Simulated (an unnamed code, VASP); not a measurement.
P in VASP and in the unnamed code

```
P
1.0
     1.71767   -4.92261    0.00000
     1.71767    4.92261    0.00000
     0.00000    0.00000    3.65330
P
4
Direct
  0.11184 0.88816 0.94924
  0.61184 0.38816 0.55076
  0.88816 0.11184 0.05076
  0.38816 0.61184 0.44924
```

Alike in both runs: functional PBEsol; dispersion D3(BJ); k mesh 6 × 6 × 4; occupations gaussian, width 0.1 eV; no spin polarisation.

The unnamed code relaxed the structure, and its values are those at the end. VASP's run is a single point on that final structure, the one shown.

|  | VASP | unnamed code |
| --- | --- | --- |
| version | VASP 6.6.1 | unnamed code |
| potentials or method | VASP PAW PBE potentials, release 64 (P) | scalar-relativistic, plane waves, PAW |
| plane-wave cutoff (eV) | 520 | 420 |
| valence electrons in the cell | 20 | 20 |

The unnamed code gave:

| Quantity | Value |
| --- | --- |
| gap on the k mesh at the Fermi level (eV) | none |
| pressure (GPa) | 0.0 |
| rms of the force components (eV/Å) | 0.012 |

Question: Estimate VASP's values.

Answer: gap on the k mesh at the Fermi level (eV): none; pressure (GPa): 0.0; rms of the force components (eV/Å): 0.026.

VASP's potentials were made for PBE, not for PBEsol. A gap of «none» marks a metal or a gap that the smearing closes.

The k mesh is coarse, so the values compare programs but aren't converged.

Time and hardware:

- unnamed code: 33 s of wall time on 1 thread of an Intel Xeon Platinum 8259CL (Skylake/Cascade Lake), started by `dft run input.yaml --threads 1 --pin off --max-ram 2560MiB --backend cpu --events-out ev --progress --plain --runs-dir out`.

Each run was timed once on a host shared with other jobs, which can slow it. The unnamed code's time covers its whole relaxation, of 10 steps. The unnamed code was a development build.
